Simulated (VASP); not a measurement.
**BN: relaxation of cell and atoms with LDA**

BN:

```
B N
1.0
     2.50700    0.00000    0.00000
    -1.25350    2.17113    0.00000
     0.00000    0.00000    6.67100
B N
2 2
Direct
  0.33333 0.66667 0.00000
  0.66667 0.33333 0.50000
  0.66667 0.33333 0.00000
  0.33333 0.66667 0.50000
```

- Program: VASP 6.6.1
- Task: relaxation of cell and atoms
- Functional: LDA
- Potentials or basis: VASP PAW LDA potentials, release 64 (B, N)
- Cutoff: 600 eV
- k mesh: 12 × 12 × 4
- Occupations: gaussian, width 0.01 eV
- Spin: no spin polarisation
- Dipole correction: no
- Further INCAR settings: ALGO = Normal; EDIFF = 1e-07; IBRION = 2; EDIFFG = -0.002; NSW = 80; ISIF = 3

The relaxed volume is 8.63 Å³/atom, the relaxed cell is a = 2.490 Å, b = 2.490 Å, c = 6.430 Å, α = 90.00°, β = 90.00°, γ = 120.00° and the space group after relaxing (to 0.1 Å) is P6_3/mmc (No. 194). The energy gained by relaxing is 3.8 meV/atom. The ionic steps are 12, the pressure after relaxing is 0.0 GPa and the band gap on the k mesh is 4.03 eV (least direct gap 4.43 eV).

Step by step:
```
step  energy change (eV)  largest force (eV/Å)  pressure (GPa)  volume (Å³)
   1              0.0000                0.0000           -5.16        36.31
   2              0.0331                0.0000           10.15        34.79
   3             -0.0115                0.0000           -0.33        35.79
   4             -0.0115                0.0000           -0.22        35.78
   5             -0.0118                0.0000           -0.21        35.71
   6             -0.0129                0.0000           -0.17        35.49
   7             -0.0145                0.0000           -0.08        35.04
   8             -0.0148                0.0000            0.19        34.16
   9             -0.0152                0.0000            0.05        34.55
  10             -0.0152                0.0000            0.07        34.52
  11             -0.0151                0.0000           -0.66        34.59
  12             -0.0152                0.0000            0.00        34.53
```

Final structure:
```
CELL_PARAMETERS angstrom
2.49015 0.00000 0.00000
-1.24508 2.15654 0.00000
0.00000 0.00000 6.43000
ATOMIC_POSITIONS crystal
B 0.33333 0.66667 0.00000
B 0.66667 0.33333 0.50000
N 0.66667 0.33333 0.00000
N 0.33333 0.66667 0.50000
```

Levels at points of the mesh, in eV from the valence-band top:
```tsv
k point	band 6	band 7	band 8	band 9	band 10	band 11
(0.00, 0.00, 0.00)	-1.35	-1.30	-1.30	5.14	10.47	11.52
(0.50, 0.00, 0.00)	-4.13	-1.64	-0.40	4.03	5.68	9.63
(0.00, 0.00, 0.50)	-1.33	-1.33	-1.33	7.76	7.76	11.60
(0.50, 0.00, 0.50)	-4.18	-0.99	-0.99	4.55	4.55	10.07
```

Run time: 2.3 min on 1 thread of Intel Xeon 8481C (shared host), peak memory 0.15 GiB.

A k mesh can miss the band edges.
